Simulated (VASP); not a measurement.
Set up this calculation in VASP 6.6.1, as the native input.

```
Task                   : relaxation of cell and atoms
Functional             : LDA
Potentials or basis    : VASP PAW LDA potentials, release 64 (In_d)
Cutoff                 : 600 eV
k mesh                 : 14 × 14 × 8
Occupations            : fermi-dirac, width 0.05 eV
Spin                   : no spin polarisation
Target pressure        : 5 GPa
Dipole correction      : no
Further INCAR settings : ALGO = Normal; EDIFF = 1e-06; IBRION = 2; EDIFFG = -0.005; NSW = 32; ISIF = 3
```

The structure of In lies in POSCAR:

```
In
1.0
    3.1505746814      0.0000000000      0.0000000000
   -1.5752873407      2.7284777106      0.0000000000
    0.0000000000      0.0000000000      5.3046835274
In
2
Direct
    0.3333333333      0.6666666667      0.2500000000
    0.6666666667      0.3333333333      0.7500000000
```

This isn't the form of In at room conditions, which is tetragonal.

The input as run:

INCAR

```
SYSTEM = In
ALGO     = Normal         ! electronic algorithm
EDIFF    = 1E-6           ! SCF threshold, eV
EDIFFG   = -0.005         ! ionic threshold
ENCUT    = 600            ! plane-wave cutoff, eV
GGA      = CA             ! functional
IBRION   = 2              ! ionic algorithm
ISIF     = 3              ! what is computed and relaxed
ISMEAR   = -1             ! smearing method
LASPH    = .True.         ! aspherical terms in the spheres
LCHARG   = .False.        ! write CHGCAR
LREAL    = .False.        ! projectors in reciprocal space
LWAVE    = .False.        ! write WAVECAR
NELM     = 100            ! most SCF steps
NSW      = 32             ! ionic steps
PREC     = Accurate       ! precision mode
PSTRESS  = 50.0         
SIGMA    = 0.05           ! smearing width, eV
```

KPOINTS

```
k-points
0
Gamma
  14 14 8
  0 0 0
```

Potentials or basis: VASP PAW LDA potentials, release 64 (In_d).

Command:

```console
$ cat potpaw_LDA.64/In_d/POTCAR > POTCAR
$ mpirun -np 1 vasp_std > vasp.out
```

Results of the run:

```yaml
Relaxed_volume: 22.85 Å³/atom
Relaxed_cell: a = 3.153 Å, b = 3.153 Å, c = 5.310 Å, α = 90.00°, β = 90.00°, γ = 120.00°
Space_group_after_relaxing_to_0.1_Å: P6_3/mmc (No. 194)
Energy_change_on_relaxing_the_run_minimises_the_enthalpy: -1.7 meV/atom
Ionic_steps: 2
Pressure_after_relaxing: 5.0 GPa
Band_gap_on_the_k_mesh: zero (bands 13 and 14 overlap by 6.94 eV)
```

Caveat: the cell is relaxed towards a set pressure, so the run minimises the enthalpy, not the energy; spin-orbit coupling is left out, which moves the levels of the heavy elements.

Run time: 110 s on 1 thread of Intel(R) Xeon(R) Platinum 8559C (Emerald Rapids) (shared host), peak memory 0.22 GiB.
